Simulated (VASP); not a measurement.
SnF4, 5 atoms in the cell. Symmetry: I4/mmm, No. 139, tetragonal system. The conventional cell has a = 4.374 Å, b = 4.374 Å, c = 8.564 Å, α = 90.00°, β = 90.00°, γ = 90.00°. Within 2.7 Å of Sn (site symmetry 4/mmm) lie 6 F at 2.03 to 2.19 Å. F (site symmetry 4mm) has 1 Sn at 2.03 Å within 2.7 Å. F (site symmetry mmm) has 2 Sn at 2.19 Å and 12 F at 2.98 to 3.14 Å within 3.2 Å.  This cell differs from its parent crystal: strain +0.080 along x and y, +0.080 along z.

```yaml
Program: VASP 6.6.1
Task: single point
Functional: PBEsol
Potentials_or_basis: VASP PAW PBE potentials, release 64 (Sn_d, F)
Cutoff: 520 eV
k_mesh: 8 × 8 × 8
Occupations: gaussian, width 0.05 eV
Spin: no spin polarisation
Dipole_correction: no
Further_INCAR_settings: ALGO = Normal; EDIFF = 1e-07; NBANDS = 29
```

Potentials or basis: VASP PAW PBE potentials, release 64 (Sn_d, F).

Launch:

```bash
$ cat potpaw_PBE.64/Sn_d/POTCAR potpaw_PBE.64/F/POTCAR > POTCAR
$ mpirun -np 1 vasp_std > vasp.out
```

Hardware: 1 thread of Intel(R) Xeon(R) 6975P-C (Granite Rapids), with other jobs on the host.

Problem. Estimate the wall time of this run.

Solution. It took 110 s on 1 thread of Intel(R) Xeon(R) 6975P-C (Granite Rapids), on a shared host, peak memory 0.29 GiB. Counts: scf iterations 15, k points 59.
